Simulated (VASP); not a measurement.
# Al12H2C in VASP: notebook, part 2 of 2

VASP 6.6.1.

### Step 4. Single point, PBEsol

The input, INCAR:

```
SYSTEM = Al12H2C
  ALGO = Normal
  EDIFF = 1E-6
  ENCUT = 520
  GGA = PS
  GGA_COMPAT = .FALSE.
  ISIF = 2
  ISMEAR = 0
  LASPH = .TRUE.
  LCHARG = .TRUE.
  LELF = .TRUE.
  LREAL = .FALSE.
  LVHAR = .TRUE.
  LWAVE = .FALSE.
  NBANDS = 34
  NELM = 120
  NELMDL = -8
  PREC = Accurate
  SIGMA = 0.1
```

The input, KPOINTS:

```
k-points
0
G
  3 3 1
  0 0 0
```

The input, POSCAR:

```
Al12H2C
1.0
    5.7275650000      0.0000000000      0.0000000000
    2.8637820000      4.9602170000      0.0000000000
    0.0000000000      0.0000000000     15.6765370000
Al C H
12 1 2
Direct
    0.1666666208      0.1666667003      0.0637895984
    0.6666667081      0.1666667003      0.0637895984
    0.1666666712      0.6666665995      0.0637895984
    0.6666667585      0.6666665995      0.0637895984
   -0.1668982848      0.3388734807      0.2101751809
    0.3372086423      0.3376753477      0.2081209645
   -0.1619106057      0.8388161244      0.2122637162
    0.3390266595      0.8330710128      0.2102572143
    0.0107861062      0.0099273883      0.3495489469
    0.4822349048      0.0356442067      0.3585264399
    0.0361267309      0.4810686710      0.3582042386
    0.5111663467      0.5099153928      0.3594209614
    0.7043136182      0.7034561190      0.4299322612
    0.8218731405      0.8172434795      0.4374971335
    0.6649712367      0.6630260329      0.4955154318
```

Potentials or basis: VASP PAW PBE potentials, release 64 (Al, C, H).

On the command line:

```bash
$ cat potpaw_PBE.64/Al/POTCAR potpaw_PBE.64/C/POTCAR potpaw_PBE.64/H/POTCAR > POTCAR
$ mpirun -np 1 vasp_std > vasp.out
```

OUTCAR:

```text
SYSTEM = Al12H2C
   EDIFF = 1E-6
   ENCUT = 520
   GGA = PS
   ISIF = 2
   ISMEAR = 0
   LASPH = .TRUE.
   LREAL = .FALSE.
   NELM = 120
   NELMDL = -8
   PREC = Accurate

 ion  position               nearest neighbor table
   1  0.167  0.167  0.064-   6 2.83   5 2.83   8 2.83   2 2.86   4 2.86   3 2.86   3 2.86   2 2.86
                             4 2.86
   2  0.667  0.167  0.064-   6 2.79   7 2.84   5 2.84   1 2.86   4 2.86   3 2.86   3 2.86   4 2.86
                             1 2.86
   3  0.167  0.667  0.064-   6 2.79   7 2.84   8 2.85   4 2.86   1 2.86   2 2.86   2 2.86   1 2.86
                             4 2.86
   4  0.667  0.667  0.064-   5 2.81   8 2.81   3 2.86   1 2.86   2 2.86   2 2.86   3 2.86   1 2.86
                             7 2.88
[... 415 lines left out ...]
     2.863782000  4.960217000  0.000000000     0.000000000  0.201604083  0.000000000
     0.000000000  0.000000000 15.676537000     0.000000000  0.000000000  0.063789598

 POSITION                                       TOTAL-FORCE (eV/Angst)
 -----------------------------------------------------------------------------------
      1.43189      0.82670      1.00000         0.114328      0.065067     -0.167491
      4.29567      0.82670      1.00000        -0.029523     -0.091578     -0.061345
      2.86378      3.30681      1.00000        -0.094052      0.021240     -0.058778
      5.72757      3.30681      1.00000         0.120914      0.070650      0.060978
      5.74210      1.68089      3.29482         0.019948      0.002365     -0.017285
      2.89841      1.67494      3.26262         0.021033      0.006558     -0.039306
      7.20240      4.16071      3.32756         0.009512     -0.001956      0.017583
      4.32753      4.13221      3.29610         0.013265      0.014133     -0.020079
      0.09021      0.04924      5.47972         0.015770      0.006948     -0.024319
      2.86411      0.17680      5.62045        -0.002617      0.050661     -0.085514
      1.58459      2.38621      5.61540         0.039965     -0.027784     -0.086585
      4.38802      2.52929      5.63448         0.082784      0.053791     -0.021314
      6.04855      3.48930      6.73985         0.204550      0.108123      0.066231
      7.04774      4.05371      6.85844        -0.393140     -0.212856      0.412952
      5.70743      3.28875      7.76797        -0.122736     -0.065362      0.024271
 -----------------------------------------------------------------------------------
    total drift:                                0.000017      0.000028     -0.000014

  FREE ENERGIE OF THE ION-ELECTRON SYSTEM (eV)
  ---------------------------------------------------
  free  energy   TOTEN  =       -61.9626196969 eV

  energy  without entropy=      -61.9359712794  energy(sigma->0) =      -61.94929549
```

OSZICAR:

```text
N       E                     dE             d eps       ncg     rms          rms(c)
DAV:   1     0.115750615381E+03    0.11575E+03   -0.13646E+04   340   0.917E+02
DAV:   2    -0.501295085927E+02   -0.16588E+03   -0.15837E+03   436   0.156E+02
DAV:   3    -0.660430243321E+02   -0.15914E+02   -0.15505E+02   520   0.445E+01
[... 17 lines left out ...]
DAV:  21    -0.619625966890E+02   -0.16303E-03   -0.52175E-05   440   0.273E-02    0.538E-03
DAV:  22    -0.619626143035E+02   -0.17615E-04   -0.28959E-06   416   0.716E-03    0.356E-03
DAV:  23    -0.619626182006E+02   -0.38971E-05   -0.25310E-06   432   0.615E-03    0.779E-04
DAV:  24    -0.619626195700E+02   -0.13694E-05   -0.57973E-07   334   0.342E-03    0.710E-04
DAV:  25    -0.619626196969E+02   -0.12689E-06   -0.81105E-08   344   0.145E-03
   1 F= -.61962620E+02 E0= -.61949295E+02  d E =-.266484E-01
```

stdout:

```text
POSCAR found type information on POSCAR AlC H
 POSCAR found :  3 types and      15 ions
 scaLAPACK will be used
 -----------------------------------------------------------------------------
|                                                                             |
|                                                                             |
|     You enforced a specific xc type in the INCAR file but a different       |
|     I HOPE YOU KNOW WHAT YOU ARE DOING!                                     |
|                                                                             |
 -----------------------------------------------------------------------------

 LDA part: xc-table for (Slater+PW92), standard interpolation
 POSCAR, INCAR and KPOINTS ok, starting setup
 FFT: planning ... GRIDC
 FFT: planning ... GRID_SOFT
 FFT: planning ... GRID
 WAVECAR not read
 entering main loop
```

Wall time 4.5 min (1 thread of Intel Xeon 8481C, shared host); peak memory 0.62 GiB.

Results:

| Item | Value |
| --- | --- |
| Free energy | -61.9626 eV |
| Largest force | 0.609 eV/Å |
| Band gap on the k mesh | zero (bands 21 and 22 overlap by 0.41 eV) |

Forces in eV/Å, atoms in the order of the input:
```
Al   0.114  0.065 -0.167
Al  -0.030 -0.092 -0.061
Al  -0.094  0.021 -0.059
Al   0.121  0.071  0.061
Al   0.020  0.002 -0.017
Al   0.021  0.007 -0.039
Al   0.010 -0.002  0.018
Al   0.013  0.014 -0.020
Al   0.016  0.007 -0.024
Al  -0.003  0.051 -0.086
Al   0.040 -0.028 -0.087
Al   0.083  0.054 -0.021
C    0.205  0.108  0.066
H   -0.393 -0.213  0.413
H   -0.123 -0.065  0.024
```

Caveat: the k points lie up to 0.42 Å⁻¹ apart; there is no dipole correction, which matters where the two faces differ; the PAW data sets were made with another functional, which shifts forces and pressure a little.

### Step 5. Summary

```tsv
cell	gap on the mesh (eV)	largest force (eV/Å)
as given, atomic positions A	none	0.13
as given, atomic positions B	none	0.17
as given, atomic positions C	none	0.61
```

Alike in all rows: task single point; level PBEsol; potentials or basis VASP PAW PBE potentials, release 64 (Al, C, H); no spin polarisation; k mesh 3 × 3 × 1; cutoff (eV) 520; smearing gaussian 0.1 eV.

Caveats: all runs use coarse meshes; there is no dipole correction, which matters where the two faces differ; the PAW data sets were made with another functional, which shifts forces and pressure a little.

Total energies depend on the potentials used, so only differences within one code and one set of settings carry meaning.
